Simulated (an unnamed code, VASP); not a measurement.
## CdO: VASP beside the unnamed code

The input POSCAR:

```
CdO
1.0
    0.0000000000      2.3530013813      2.3530013813
    2.3530013813      0.0000000000      2.3530013813
    2.3530013813      2.3530013813      0.0000000000
Cd O
1 1
Direct
    0.0000000000      0.0000000000      0.0000000000
    0.5000000000      0.5000000000      0.5000000000
```

The input INCAR.step1:

```
SYSTEM = CdO
PREC = Accurate
ENCUT = 770
ISMEAR = -1
SIGMA = 0.02
LREAL = .False.
LASPH = .True.
NELM = 120
NBANDS = 20
GGA = PE
ALGO = Normal
EDIFF = 1E-5
LWAVE = .True.
LCHARG = .False.
GGA_COMPAT = .False.
```

INCAR.step2

```
SYSTEM = CdO
PREC = Accurate
ENCUT = 770
EDIFF = 1E-6
ISMEAR = -1
SIGMA = 0.02
LREAL = .False.
LASPH = .True.
NELM = 120
ALGO = Normal
ISIF = 2
LWAVE = .False.
LCHARG = .False.
METAGGA = R2SCAN
LMIXTAU = .True.
NBANDS = 20
ISTART = 1
GGA_COMPAT = .False.
```

File KPOINTS:

```
regular mesh
0
Gamma
  8 8 8
  0 0 0
```

Input for the unnamed code:

```yaml
crystal:
  lattice:
    - [0.0, 2.3530013813, 2.3530013813]
    - [2.3530013813, 0.0, 2.3530013813]
    - [2.3530013813, 2.3530013813, 0.0]
  atoms:
    - { symbol: Cd, position: [0.0, 0.0, 0.0] }
    - { symbol: O, position: [0.5, 0.5, 0.5] }
kpoints:
  mp_grid: { grid: [8, 8, 8] }
hamiltonian:
  xc: r2scan
scf:
  occupations: { method: fermi_dirac, width: 0.02 }
  n_extra_bands: 4
output:
  forces: true
  stress: true
  eigenvalues: true
```

Alike in both runs: task single point; functional r2SCAN; k mesh 8 × 8 × 8; occupations fermi-dirac, width 0.02 eV; no spin polarisation.

|  | VASP | unnamed code |
| --- | --- | --- |
| version | VASP 6.6.1 | unnamed code |
| potentials or method | VASP PAW PBE potentials, release 64 (Cd_sv_GW, O) | plane waves, PAW |
| plane-wave cutoff (eV) | 770 | 500 |
| valence electrons in the cell | 26 | 26 |

|  | VASP | unnamed code | unnamed code less VASP |
| --- | --- | --- | --- |
| pressure (GPa) | -0.4 | 0.0 | +0.39 |

VASP's potentials were made for PBE, not for r2SCAN. With one functional, cell and mesh, what is left measures potentials, basis and numerics.

Run times:

- unnamed code: 1.4 s of wall time on 2 threads of an Arm Neoverse V1, started by `dft run input.yaml --threads 2 --pin off --max-ram 3686MiB --backend cpu --events-out ev --progress --plain --runs-dir out`.

Each time is that of a single run on a shared host, so it is rough. A run may also have computed things that aren't shown. The unnamed code was a development build. These times show the scale of the cost.
